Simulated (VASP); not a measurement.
Write the native input for VASP 6.6.1 that does the following.

```yaml
Task: relaxation of cell and atoms
Functional: PBE
Potentials_or_basis: VASP PAW PBE potentials, release 64 (Si, O)
Cutoff: 600 eV
k_mesh: 4 × 4 × 2
Occupations: gaussian, width 0.1 eV
Spin: no spin polarisation
Dipole_correction: no
Further_INCAR_settings: ALGO = Normal; EDIFF = 1e-07; IBRION = 2; EDIFFG = -0.025; NSW = 80; ISIF = 3
```

The structure of SiO2 lies in POSCAR:

```
SiO2
1.0
    2.5640343830     -2.5569875795     -3.6359289809
    2.5391304233     -2.4642260730      3.5557597337
   -5.0349467226     -4.9529955687     -0.0462335180
Si O
4 8
Direct
    0.0069720684      0.0122586648     -0.0094491789
    0.4996732417      0.5467143778      0.5064382238
    0.4826286528      1.0158337838      0.7574282274
    1.0160841277      0.4902728336      0.2698791627
    0.3924435581      0.1913192090      0.5807389145
    0.9593487644      0.7118922700      0.0662550334
    0.7913776215      0.0359748009      0.8537422963
    0.2933600809      0.5395698213      0.3249103458
    0.2915182457      0.0368800311      0.9063340098
    0.8486758583      0.5194083570      0.4094451422
    0.4669576252      0.7043054908      0.6717927585
    0.9509601552      0.1955703601      0.1624850647
```

One way to write it, as run:

INCAR

```
PREC = Accurate
ENCUT = 600
EDIFF = 1E-7
ISMEAR = 0
SIGMA = 0.1
LREAL = False
LASPH = True
NELM = 100
ALGO = Normal
ISIF = 3
LWAVE = False
LCHARG = False
GGA = PE
IBRION = 2
NSW = 80
EDIFFG = -0.025
```

KPOINTS

```
Automatic mesh
0
Gamma
  4 4 2
```

Potentials or basis: VASP PAW PBE potentials, release 64 (Si, O).

The run is started by

```sh
$ cat potpaw_PBE.64/Si/POTCAR potpaw_PBE.64/O/POTCAR > POTCAR
$ mpirun -np 1 vasp_std > vasp.out
```

Results of the run:

```yaml
Relaxed_volume: 15.56 Å³/atom
Relaxed_cell: a = 5.123 Å, b = 5.124 Å, c = 7.117 Å, α = 89.85°, β = 90.15°, γ = 92.06°
Space_group_after_relaxing_to_0.1_Å: I-42d (No. 122)
Pressure_after_relaxing: 0.0 GPa
Largest_force_after_relaxing: 0.019 eV/Å
Band_gap_on_the_k_mesh: 5.73 eV
```

Caveat: the k points lie up to 0.44 Å⁻¹ apart in the final cell.

Run time: 46 min on 1 thread of Intel(R) Xeon(R) 6975P-C (Granite Rapids), on a shared host, peak memory 0.38 GiB.
